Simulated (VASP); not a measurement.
# TiH3Br in VASP: further runs, part 2 of 2

VASP 6.6.1. Earlier steps stand in the parts before.

### 4 Single point, PBE, collinear spin

This run uses another cell than the first one, of 13.21 Å³/atom.

INCAR

```
PREC = Accurate
ENCUT = 520
EDIFF = 1E-6
ISMEAR = 0
SIGMA = 0.1
LREAL = False
LASPH = True
NELM = 150
ALGO = Normal
ISIF = 2
LWAVE = False
LCHARG = False
ISPIN = 2
MAGMOM = -1 1 0 0 0 0 0 0 0 0
LORBIT = 11
LMAXMIX = 4
GGA = PE
NBANDS = 37
```

KPOINTS

```
regular mesh
0
Gamma
  6 6 4
```

POSCAR

```
TiH3Br
1.0
    5.7018972800      0.0000000000      0.0000000000
   -2.8509486400      4.9379878900      0.0000000000
    0.0000000000      0.0000000000      4.6912489700
Ti H Br
2 6 2
Direct
    0.0000000000      0.0000000000      0.5000000000
    0.0000000000      0.0000000000      0.0000000000
    0.8460860000      0.6921719900      0.7500000000
    0.3078280100      0.1539140000      0.7500000000
    0.1539140000      0.8460860000      0.2500000000
    0.8460860000      0.1539140000      0.7500000000
    0.6921719900      0.8460860000      0.2500000000
    0.1539140000      0.3078280100      0.2500000000
    0.6666666700      0.3333333300      0.2500000000
    0.3333333300      0.6666666700      0.7500000000
```

Potentials or basis: VASP PAW PBE potentials, release 64 (Ti_sv, H, Br).

Run with:

```
$ cat potpaw_PBE.64/Ti_sv/POTCAR potpaw_PBE.64/H/POTCAR potpaw_PBE.64/Br/POTCAR > POTCAR
$ mpirun -np 1 vasp_std > vasp.out
```

OUTCAR:

```text
PREC = Accurate
   ENCUT = 520
   EDIFF = 1E-6
   ISMEAR = 0
   LREAL = False
   LASPH = True
   NELM = 150
   ISIF = 2
   ISPIN = 2
   LORBIT = 11
   GGA = PE

 ion  position               nearest neighbor table
   1  0.000  0.000  0.500-   2 2.35   2 2.35
   2  0.000  0.000  0.000-   1 2.35   1 2.35
   3  0.846  0.692  0.750-
   4  0.308  0.154  0.750-
   5  0.154  0.846  0.250-
   6  0.846  0.154  0.750-
   7  0.692  0.846  0.250-
   8  0.154  0.308  0.250-
   9  0.667  0.333  0.250-
  10  0.333  0.667  0.750-

  LATTYP: Found a hexagonal cell.
 ALAT       =     5.7018972800
 C/A-ratio  =     0.8227522769

  Lattice vectors:

 A1 = (   5.7018972800,   0.0000000000,   0.0000000000)
 A2 = (  -2.8509486400,   4.9379878900,   0.0000000000)
 A3 = (   0.0000000000,   0.0000000000,   4.6912489700)

Analysis of symmetry for initial positions (statically):
=====================================================================
 Subroutine PRICEL returns:
 Original cell was already a primitive cell.

 Routine SETGRP: Setting up the symmetry group for a
 hexagonal supercell.

 Subroutine GETGRP returns: Found 24 space group operations
 (whereof 12 operations were pure point group operations)
 out of a pool of 24 trial point group operations.

The static configuration has the point symmetry D_3d.
 The point group associated with its full space group is D_6h.

Analysis of symmetry for dynamics (positions and initial velocities):
=====================================================================
 Subroutine PRICEL returns:
 Original cell was already a primitive cell.

[... 968 lines left out ...]
     33      10.0733      0.00000
     34      10.0733      0.00000
 Fermi energy:         1.5212228643

 spin component 2

 k-point     1 :       0.0000    0.0000    0.0000
  band No.  band energies     occupation
      1     -55.7608      1.00000
      2     -55.3840      1.00000
      3     -32.7290      1.00000
      4     -31.9843      1.00000
      5     -31.9843      1.00000
      6     -31.7019      1.00000
[... 766 lines left out ...]
     33      10.0733      0.00000
     34      10.0733      0.00000
 [bands above 34 left out]

------------------------ aborting loop because EDIFF is reached ----------------------------------------

  FORCE on cell =-STRESS in cart. coord.  units (eV):
  Direction    XX          YY          ZZ          XY          YZ          ZX
  --------------------------------------------------------------------------------------
  -------------------------------------------------------------------------------------
  Total       -6.2490397     -6.2490397     14.6869637      0.0000000     -0.0000000      0.0000000
  in kB      -75.7994364    -75.7994363    178.1495426      0.0000000     -0.0000000      0.0000000
  external PRESSURE =       8.8502233 kB  Pullay stress =       0.0000000 kB

 VOLUME and BASIS-vectors are now :
 -----------------------------------------------------------------------------
  energy-cutoff  :      520.00
  volume of cell :      132.09
      direct lattice vectors                 reciprocal lattice vectors
     5.701897280  0.000000000  0.000000000     0.175380220  0.101255817  0.000000000
    -2.850948640  4.937987890  0.000000000     0.000000000  0.202511635  0.000000000
     0.000000000  0.000000000  4.691248970     0.000000000  0.000000000  0.213162850

 POSITION                                       TOTAL-FORCE (eV/Angst)
 -----------------------------------------------------------------------------------
      0.00000      0.00000      2.34562        -0.000000      0.000000      0.000000
      0.00000      0.00000      0.00000        -0.000000      0.000000      0.000000
      2.85095      3.41794      3.51844        -0.000000      0.735574     -0.000000
      1.31640      0.76003      3.51844        -0.637026     -0.367787      0.000000
     -1.53455      4.17796      1.17281        -0.637026      0.367787      0.000000
      4.38549      0.76003      3.51844         0.637026     -0.367787     -0.000000
      1.53455      4.17796      1.17281         0.637026      0.367787     -0.000000
     -0.00000      1.52005      1.17281        -0.000000     -0.735574      0.000000
      2.85095      1.64600      1.17281        -0.000000      0.000000      0.000000
     -0.00000      3.29199      3.51844         0.000000     -0.000000     -0.000000
 -----------------------------------------------------------------------------------
    total drift:                               -0.000000      0.000000      0.000000

  FREE ENERGIE OF THE ION-ELECTRON SYSTEM (eV)
  ---------------------------------------------------
  free  energy   TOTEN  =       -36.7315297293 eV

  energy  without entropy=      -36.7141499674  energy(sigma->0) =      -36.72283985

 total charge

# of ion       s       p       d       tot
------------------------------------------
    1        2.239   6.193   1.836  10.268
    2        2.239   6.193   1.836  10.268
    3        0.517   0.008   0.000   0.525
    4        0.517   0.008   0.000   0.525
    5        0.517   0.008   0.000   0.525
    6        0.517   0.008   0.000   0.525
    7        0.517   0.008   0.000   0.525
    8        0.517   0.008   0.000   0.525
    9        1.636   3.074   0.011   4.721
   10        1.636   3.074   0.011   4.721
--------------------------------------------------
tot         10.851  18.584   3.694  33.129

 magnetization (x)

# of ion       s       p       d       tot
------------------------------------------
    1        0.000   0.000   0.000   0.000
    2       -0.000  -0.000  -0.000  -0.000
    3        0.000   0.000   0.000   0.000
    4        0.000   0.000   0.000   0.000
    5        0.000   0.000   0.000   0.000
    6        0.000   0.000   0.000   0.000
    7        0.000   0.000   0.000   0.000
    8        0.000   0.000   0.000   0.000
    9        0.000   0.000   0.000   0.000
   10        0.000   0.000   0.000   0.000
--------------------------------------------------
tot          0.000   0.000   0.000   0.000
```

OSZICAR:

```text
N       E                     dE             d eps       ncg     rms          rms(c)
DAV:   1     0.446854209998E+03    0.44685E+03   -0.19999E+04  3108   0.117E+03
DAV:   2     0.128670050320E+02   -0.43399E+03   -0.41237E+03  3224   0.341E+02
DAV:   3    -0.385783591080E+02   -0.51445E+02   -0.48970E+02  4483   0.112E+02
DAV:   4    -0.426957959055E+02   -0.41174E+01   -0.40851E+01  4570   0.270E+01
DAV:   5    -0.428564483535E+02   -0.16065E+00   -0.16059E+00  4216   0.417E+00    0.206E+01
DAV:   6    -0.429250639390E+02   -0.68616E-01   -0.61167E+01  4121   0.381E+01    0.221E+01
DAV:   7    -0.376935160180E+02    0.52315E+01   -0.39024E+01  3864   0.316E+01    0.832E+00
DAV:   8    -0.368210119174E+02    0.87250E+00   -0.32107E+00  3630   0.102E+01    0.388E+00
DAV:   9    -0.367405954295E+02    0.80416E-01   -0.31434E-01  4024   0.324E+00    0.209E+00
DAV:  10    -0.367410669539E+02   -0.47152E-03   -0.20079E-01  4122   0.231E+00    0.104E+00
DAV:  11    -0.367353947211E+02    0.56722E-02   -0.23560E-02  3644   0.728E-01    0.668E-01
DAV:  12    -0.367317429778E+02    0.36517E-02   -0.94248E-03  4187   0.415E-01    0.323E-01
DAV:  13    -0.367315441025E+02    0.19888E-03   -0.26661E-03  3549   0.332E-01    0.752E-02
DAV:  14    -0.367315503690E+02   -0.62664E-05   -0.28946E-04  3570   0.138E-01    0.488E-02
DAV:  15    -0.367315312696E+02    0.19099E-04   -0.63096E-05  3788   0.645E-02    0.213E-02
DAV:  16    -0.367315284943E+02    0.27753E-05   -0.17038E-05  3806   0.251E-02    0.578E-03
DAV:  17    -0.367315296222E+02   -0.11279E-05   -0.26304E-06  3276   0.851E-03    0.314E-03
DAV:  18    -0.367315297293E+02   -0.10706E-06   -0.20019E-07  2029   0.290E-03
   1 F= -.36731530E+02 E0= -.36722840E+02  d E =-.173798E-01  mag=    -0.0000
```

It took 5.7 min on 1 thread of Intel Xeon 6975P-C (Granite Rapids), shared host; peak memory 0.37 GiB.

Results:

```yaml
Free_energy: -36.7315 eV
Pressure: 0.9 GPa
Largest_force: 0.736 eV/Å
Band_gap_on_the_k_mesh: zero (filled and empty bands overlap)
Net_moment: 0.00 μB per cell
Valence_electrons_inside_the_program's_atomic_spheres: Ti 10.27; H 0.53; Br 4.72
```

Forces on the atoms (eV/Å):
```
Ti   0.000  0.000  0.000
Ti   0.000  0.000  0.000
H    0.000  0.736  0.000
H   -0.637 -0.368  0.000
H   -0.637  0.368  0.000
H    0.637 -0.368  0.000
H    0.637  0.368  0.000
H    0.000 -0.736  0.000
Br   0.000  0.000  0.000
Br   0.000  0.000  0.000
```

Stress tensor (GPa, compression positive):
```
-7.58  0.00  0.00
 0.00 -7.58  0.00
 0.00  0.00 17.81
```

Caveat: the stress differs along the axes, from -8 to 18 GPa.

### 5 Summary

```tsv
spin	cell	k mesh	gap on the mesh (eV)	pressure (GPa)	moment (μB)	largest force (eV/Å)
off	a = 5.250, b = 5.250, c = 5.504 Å, angles 90.0, 90.0, 120.0°, 10 atoms, atomic positions A	12 × 12 × 8	none	0.0	-	0.01
collinear	a = 5.242, b = 5.242, c = 5.494 Å, angles 90.0, 90.0, 120.0°, 10 atoms, atomic positions B	6 × 6 × 4	none	0.0	0.00	0.01
collinear	a = 5.702, b = 5.702, c = 4.691 Å, angles 90.0, 90.0, 120.0°, 10 atoms, atomic positions C	6 × 6 × 4	none	0.9	0.00	0.74
```

Alike in all rows: task single point; level PBE; potentials or basis VASP PAW PBE potentials, release 64 (Ti_sv, H, Br); cutoff (eV) 520; smearing gaussian 0.1 eV.

Caveats: the stress differs along the axes, from -8 to 18 GPa (at least some runs).

Absolute energies hang on the potentials; compare differences alone.
